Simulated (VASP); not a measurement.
Al15N16 (a cell with a defect), 31 atoms in the cell. The cell holds a defect, 31 atoms: a = 6.260 Å, b = 6.260 Å, c = 10.036 Å, α = 90.00°, β = 90.00°, γ = 120.00°. 

* Program: VASP 6.6.1
* Task: single point
* Functional: r2SCAN
* Potentials or basis: VASP PAW PBE potentials, release 64 (Al, N)
* Cutoff: 580 eV
* k mesh: 1 × 1 × 1, shifted
* Occupations: fermi-dirac, width 0.01 eV
* Spin: no spin polarisation
* Dipole correction: no
* Charge: -3
* Further INCAR settings: LREAL = Auto; ALGO = Normal; EDIFF = 1e-06; NBANDS = 84; NELECT = 128.0

Potentials or basis: VASP PAW PBE potentials, release 64 (Al, N).

Launch:

```console
$ cat potpaw_PBE.64/Al/POTCAR potpaw_PBE.64/N/POTCAR > POTCAR
$ cp INCAR.step1 INCAR
$ mpirun -np 1 vasp_std > vasp.out
$ cp INCAR.step2 INCAR
$ mpirun -np 1 vasp_std > vasp.out
```

Hardware: 1 thread of Intel Xeon 8481C (shared host).

How long does it take, and how much memory?

It took 19 min on 1 thread of Intel Xeon 8481C, with other jobs on the host, peak memory 0.58 GiB. Counts: k points 6.
